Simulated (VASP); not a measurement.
# Nd3Si2I (P-3m1) in VASP: further runs, part 2 of 2

VASP 6.6.1. Earlier steps stand in the parts before.

### 4 Single point, PBE

This run uses another cell than the first one: it holds 12 atoms, not 6.

File INCAR:

```
PREC     = Accurate       # precision mode
ENCUT    = 500            # plane-wave cutoff, eV
EDIFF    = 1E-6           # SCF threshold, eV
ISMEAR   = 0              # smearing method
SIGMA    = 0.2            # smearing width, eV
LREAL    = False          # projectors in reciprocal space
LASPH    = True           # aspherical terms in the spheres
NELM     = 200            # most SCF steps
ALGO     = Normal         # electronic algorithm
ISIF     = 2              # what is computed and relaxed
LWAVE    = False          # write WAVECAR
LCHARG   = False          # write CHGCAR
GGA      = PE             # functional
NBANDS   = 60             # bands
GGA_COMPAT= False        
LMAXMIX  = 6              # l up to which the mixer works
```

File KPOINTS:

```
regular mesh
0
Gamma
  6 6 1
```

File POSCAR:

```
Nd3Si2I
1.0
    4.3120375403      0.0000000000      0.0000000000
   -2.1560187702      3.7343340520      0.0000000000
    0.0000000000      0.0000000000     22.4650557511
Nd Si I
6 4 2
Direct
    0.3333333333      0.6666666667      0.1044608094
    0.3333333333      0.6666666667      0.6044608094
    0.0000000000      0.0000000000      0.2500000000
    0.0000000000      0.0000000000      0.7500000000
    0.6666666667      0.3333333333      0.3955391906
    0.6666666667      0.3333333333      0.8955391906
    0.3333333333      0.6666666667      0.3289725542
    0.3333333333      0.6666666667      0.8289725542
    0.6666666667      0.3333333333      0.1710274458
    0.6666666667      0.3333333333      0.6710274458
    0.0000000000      0.0000000000      0.5000000000
    0.0000000000      0.0000000000      0.0000000000
```

Command:

```bash
$ cat potpaw_PBE.64/Nd_3/POTCAR potpaw_PBE.64/Si/POTCAR potpaw_PBE.64/I/POTCAR > POTCAR
$ mpirun -np 1 vasp_std > vasp.out
```

Run time: 3.7 min. Hardware: 1 thread of Intel Xeon Platinum 8259CL at 2.50GHz (Skylake/Cascade Lake), shared host; peak memory 0.48 GiB.

Results (log left out):

```
Free energy            : -62.7967 eV
Pressure               : 0.2 GPa
Largest force          : 0.018 eV/Å
Band gap on the k mesh : zero (bands 48 and 49 overlap by 0.21 eV)
```

Forces on the atoms (eV/Å):
```
Nd   0.000  0.000 -0.018
Nd   0.000  0.000 -0.018
Nd   0.000  0.000  0.000
Nd   0.000  0.000  0.000
Nd   0.000  0.000  0.018
Nd   0.000  0.000  0.018
Si   0.000  0.000 -0.016
Si   0.000  0.000 -0.016
Si   0.000  0.000  0.016
Si   0.000  0.000  0.016
I    0.000  0.000  0.000
I    0.000  0.000  0.000
```

Stress tensor (GPa, compression positive):
```
0.14 0.00 0.00
0.00 0.14 0.00
0.00 0.00 0.24
```

Levels at points of the mesh, in eV from the Fermi level:
```csv
k point,band 44,band 45,band 46,band 47,band 48,band 49,band 50,band 51,band 52,band 53
"(0.00, 0.00, 0.00)",-0.41,-0.26,-0.26,0.12,0.12,1.10,1.19,1.19,1.30,1.38
"(0.50, 0.00, 0.00)",-0.76,-0.65,-0.64,-0.39,-0.15,-0.09,0.12,1.31,1.76,1.84
```

Caveat: spin-orbit coupling is left out, which moves the levels of the heavy elements; the 4f electrons are frozen in the core, so they carry no moment and show no levels; the run has no spin polarisation. Spin polarisation is off, so any magnetic state and its effect on volume and gap are missing.

### 5 Single point, PBE (26.53 Å³/atom)

This run uses another cell than the first one, of 26.53 Å³/atom.

File INCAR:

```
PREC = Accurate
ENCUT = 500
EDIFF = 1E-6
ISMEAR = 0
SIGMA = 0.1
LREAL = False
LASPH = True
NELM = 200
ALGO = Normal
ISIF = 2
LWAVE = False
LCHARG = False
GGA = PE
NBANDS = 33
GGA_COMPAT = False
LMAXMIX = 6
```

File KPOINTS:

```
regular mesh
0
Gamma
  12 12 4
```

File POSCAR:

```
Nd3Si2I
1.0
    4.1424072054      0.0000000000      0.0000000000
   -2.0712036027      3.5874298727      0.0000000000
    0.0000000000      0.0000000000     10.7107446701
Nd Si I
3 2 1
Direct
    0.3333333333      0.6666666667      0.1990027604
    0.0000000000      0.0000000000      0.5000000000
    0.6666666667      0.3333333333      0.8009972396
    0.3333333333      0.6666666667      0.6582117820
    0.6666666667      0.3333333333      0.3417882180
    0.0000000000      0.0000000000      0.0000000000
```

Potentials or basis: VASP PAW PBE potentials, release 64 (Nd_3, Si, I), 4f in core.

Command:

```bash
$ cat potpaw_PBE.64/Nd_3/POTCAR potpaw_PBE.64/Si/POTCAR potpaw_PBE.64/I/POTCAR > POTCAR
$ mpirun -np 1 vasp_std > vasp.out
```

OUTCAR:

```text
PREC = Accurate
   ENCUT = 500
   EDIFF = 1E-6
   ISMEAR = 0
   LREAL = False
   LASPH = True
   NELM = 200
   ISIF = 2
   GGA = PE

 ion  position               nearest neighbor table
   1  0.333  0.667  0.199-   5 2.84   5 2.84   5 2.84   6 3.20   6 3.20   6 3.20
   2  0.000  0.000  0.500-   4 2.93   5 2.93   5 2.93   4 2.93   5 2.93   4 2.93
   3  0.667  0.333  0.801-   4 2.84   4 2.84   4 2.84   6 3.20   6 3.20   6 3.20
   4  0.333  0.667  0.658-   3 2.84   3 2.84   3 2.84   2 2.93   2 2.93   2 2.93
   5  0.667  0.333  0.342-   1 2.84   1 2.84   1 2.84   2 2.93   2 2.93   2 2.93
   6  0.000  0.000  0.000-   1 3.20   3 3.20   3 3.20   1 3.20   3 3.20   1 3.20

  LATTYP: Found a hexagonal cell.
 ALAT       =     4.1424072054
 C/A-ratio  =     2.5856329760

  Lattice vectors:

 A1 = (   4.1424072054,   0.0000000000,   0.0000000000)
 A2 = (  -2.0712036027,   3.5874298727,   0.0000000000)
 A3 = (   0.0000000000,   0.0000000000,  10.7107446701)

Analysis of symmetry for initial positions (statically):
=====================================================================
 Subroutine PRICEL returns:
 Original cell was already a primitive cell.

 Routine SETGRP: Setting up the symmetry group for a
 hexagonal supercell.

 Subroutine GETGRP returns: Found 12 space group operations
 (whereof 12 operations were pure point group operations)
 out of a pool of 24 trial point group operations.

The static configuration has the point symmetry D_3d.

Analysis of symmetry for dynamics (positions and initial velocities):
=====================================================================
 Subroutine PRICEL returns:
 Original cell was already a primitive cell.

 Routine SETGRP: Setting up the symmetry group for a
 hexagonal supercell.

 Subroutine GETGRP returns: Found 12 space group operations
 (whereof 12 operations were pure point group operations)
 out of a pool of 24 trial point group operations.
[... 129 lines left out ...]
     AMIX_MAG =   1.60;   BMIX_MAG =  1.00
  volume/ion in A,a.u.               =      26.53       179.02
  Fermi-wavevector in a.u.,A,eV,Ry     =   1.097834  2.074605 16.398274  1.205239
  Thomas-Fermi vector in A             =   2.234201
   LORBIT       =      0    0 simple, 1 ext, 2 COOP (PROOUT), +10 PAW based schemes
   GGA     = PE    functional components
   LHFCALC =     F    Hartree Fock is set to
   AEXX    =    0.0000 exact exchange contribution
   IVDW    =     0    specifies the selected vdW correction
   LEPSILON=     F    determine dielectric tensor
   LRPA    =     F    only Hartree local field effects (RPA)
 non-spin polarized calculation
 Gauss-broadening in eV      SIGMA  =   0.10
  energy-cutoff  :      500.00
  volume of cell :      159.17
 maximum number of plane-waves:      4071
   NGX = 15   NGY = 15   NGZ = 39

 number of electron      48.0000003 magnetization

 Free energy of the ion-electron system (eV)
  ---------------------------------------------------
  ext. energy  EPLUGINS =         0.00000000
  ---------------------------------------------------
  free energy    TOTEN  =       -30.93087926 eV

  energy without entropy =      -30.92337041  energy(sigma->0) =      -30.92712484

 E-fermi :   5.1972     XC(G=0): -10.0205

 val. band max:        5.1657281650   @ k =   0.0000   0.3333   0.2500
 cond. band min:       5.2165053104   @ k =   0.0000   0.0000   0.2500
 fundamental gap:      0.0507771454
 Fermi energy:         5.1972496966

 k-point     1 :       0.0000    0.0000    0.0000
  band No.  band energies     occupation
      1     -32.4179      2.00000
      2     -32.4153      2.00000
      3     -31.3877      2.00000
      4     -13.9509      2.00000
      5     -13.7890      2.00000
      6     -13.4919      2.00000
[... 853 lines left out ...]
     32       8.2175      0.00000
     33       8.3437      0.00000

 [... further k-points ...]

------------------------ aborting loop because EDIFF is reached ----------------------------------------

  FORCE on cell =-STRESS in cart. coord.  units (eV):
  Direction    XX          YY          ZZ          XY          YZ          ZX
  --------------------------------------------------------------------------------------
  -------------------------------------------------------------------------------------
  Total        7.5428194      7.5428194      7.4807226     -0.0000000     -0.0000000      0.0000000
  in kB       75.9256318     75.9256318     75.3005689     -0.0000000     -0.0000000      0.0000000
  external PRESSURE =      75.7172775 kB  Pullay stress =       0.0000000 kB

 VOLUME and BASIS-vectors are now :
 -----------------------------------------------------------------------------
  energy-cutoff  :      500.00
  volume of cell :      159.17
      direct lattice vectors                 reciprocal lattice vectors
     4.142407205  0.000000000  0.000000000     0.241405528  0.139375547  0.000000000
    -2.071203603  3.587429873  0.000000000     0.000000000  0.278751094  0.000000000
     0.000000000  0.000000000 10.710744670     0.000000000  0.000000000  0.093364190

 POSITION                                       TOTAL-FORCE (eV/Angst)
 -----------------------------------------------------------------------------------
     -0.00000      2.39162      2.13147        -0.000000      0.000000     -0.005222
      0.00000      0.00000      5.35537        -0.000000      0.000000      0.000000
      2.07120      1.19581      8.57928         0.000000     -0.000000      0.005222
     -0.00000      2.39162      7.04994         0.000000     -0.000000      0.014315
      2.07120      1.19581      3.66081        -0.000000      0.000000     -0.014315
      0.00000      0.00000      0.00000        -0.000000      0.000000      0.000000
 -----------------------------------------------------------------------------------
    total drift:                               -0.000000      0.000000      0.000000

  FREE ENERGIE OF THE ION-ELECTRON SYSTEM (eV)
  ---------------------------------------------------
  free  energy   TOTEN  =       -30.9308792641 eV

  energy  without entropy=      -30.9233704102  energy(sigma->0) =      -30.92712484
```

OSZICAR:

```text
N       E                     dE             d eps       ncg     rms          rms(c)
DAV:   1     0.338414913144E+03    0.33841E+03   -0.20910E+04  4554   0.127E+03
DAV:   2    -0.974518594250E+01   -0.34816E+03   -0.33439E+03  5248   0.313E+02
DAV:   3    -0.324382750819E+02   -0.22693E+02   -0.22356E+02  7330   0.645E+01
DAV:   4    -0.339866356603E+02   -0.15484E+01   -0.15442E+01  7018   0.151E+01
DAV:   5    -0.340314344802E+02   -0.44799E-01   -0.44792E-01  6652   0.248E+00    0.113E+01
DAV:   6    -0.312338290647E+02    0.27976E+01   -0.47597E+00  5546   0.112E+01    0.664E+00
DAV:   7    -0.309692109923E+02    0.26462E+00   -0.26045E+00  6035   0.584E+00    0.262E+00
DAV:   8    -0.309394757402E+02    0.29735E-01   -0.21310E-01  5881   0.187E+00    0.151E+00
DAV:   9    -0.309322824729E+02    0.71933E-02   -0.52123E-02  6210   0.103E+00    0.354E-01
DAV:  10    -0.309308194836E+02    0.14630E-02   -0.12241E-02  6674   0.499E-01    0.135E-01
DAV:  11    -0.309307885005E+02    0.30983E-04   -0.20240E-03  5603   0.197E-01    0.108E-01
DAV:  12    -0.309308891077E+02   -0.10061E-03   -0.36391E-04  6153   0.824E-02    0.237E-02
DAV:  13    -0.309308784862E+02    0.10621E-04   -0.47629E-05  5899   0.319E-02    0.596E-03
DAV:  14    -0.309308792641E+02   -0.77789E-06   -0.78284E-06  5649   0.120E-02
   1 F= -.30930879E+02 E0= -.30927125E+02  d E =-.750885E-02
```

stdout:

```text
POSCAR found type information on POSCAR NdSiI
 POSCAR found :  3 types and       6 ions
 scaLAPACK will be used
 LDA part: xc-table for (Slater+PW92), standard interpolation
 POSCAR, INCAR and KPOINTS ok, starting setup
 FFT: planning ... GRIDC
 FFT: planning ... GRID_SOFT
 FFT: planning ... GRID
 WAVECAR not read
 entering main loop
```

Run time: 4.9 min. Hardware: 1 thread of Intel Xeon Platinum 8259CL at 2.50GHz (Skylake/Cascade Lake), shared host; peak memory 0.46 GiB.

What came out:

* Free energy: -30.9309 eV
* Pressure: 7.6 GPa
* Largest force: 0.014 eV/Å
* Band gap on the k mesh: zero (bands 24 and 25 overlap by 0.40 eV)

Forces in eV/Å, atoms in the order of the input:
```
Nd   0.000  0.000 -0.005
Nd   0.000  0.000  0.000
Nd   0.000  0.000  0.005
Si   0.000  0.000  0.014
Si   0.000  0.000 -0.014
I    0.000  0.000  0.000
```

Caveat: the cell stands under pressure; spin-orbit coupling is left out, which moves the levels of the heavy elements; the 4f electrons are frozen in the core, so they carry no moment and show no levels; the run has no spin polarisation. Spin polarisation is off, so any magnetic state and its effect on volume and gap are missing.

### 6 Overview

| task | cell | k mesh | smearing | gap on the mesh (eV) | pressure (GPa) | largest force (eV/Å) |
| --- | --- | --- | --- | --- | --- | --- |
| relaxation of cell and atoms | relaxed from a = 4.017, b = 4.017, c = 10.305 Å, angles 90.0, 90.0, 120.0°, 6 atoms, atomic positions A | 4 × 4 × 2 | gaussian 0.15 eV | none | -0.2 | 0.07 |
| single point | a = 5.479, b = 5.479, c = 6.163 Å, angles 90.0, 90.0, 120.0°, 6 atoms, atomic positions B | 6 × 6 × 6 | gaussian 0.1 eV | none | 0.1 | 0.01 |
| single point | a = 4.312, b = 4.312, c = 22.465 Å, angles 90.0, 90.0, 120.0°, 12 atoms, atomic positions C | 6 × 6 × 1 | gaussian 0.2 eV | none | 0.2 | 0.02 |
| single point | a = 4.142, b = 4.142, c = 10.711 Å, angles 90.0, 90.0, 120.0°, 6 atoms, atomic positions D | 12 × 12 × 4 | gaussian 0.1 eV | none | 7.6 | 0.01 |

Alike in all rows: level PBE; potentials or basis VASP PAW PBE potentials, release 64 (Nd_3, Si, I), 4f in core; no spin polarisation; cutoff (eV) 500.

Caveats: some runs use coarse meshes; spin-orbit coupling is left out, which moves the levels of the heavy elements; the 4f electrons are frozen in the core, so they carry no moment and show no levels; the run has no spin polarisation; the volume moved by over 15 % at a fixed basis, so the end points are rough (at least some runs); the relaxation stopped at a loose force limit of 0.08 eV/Å, so its end isn't a converged minimum (at least some runs); the cell stands under pressure (at least some runs).

Total energies depend on the potentials used, so only differences within one code and one set of settings carry meaning.

The gap in the log of VASP goes by the Fermi energy; the results here count the filled bands.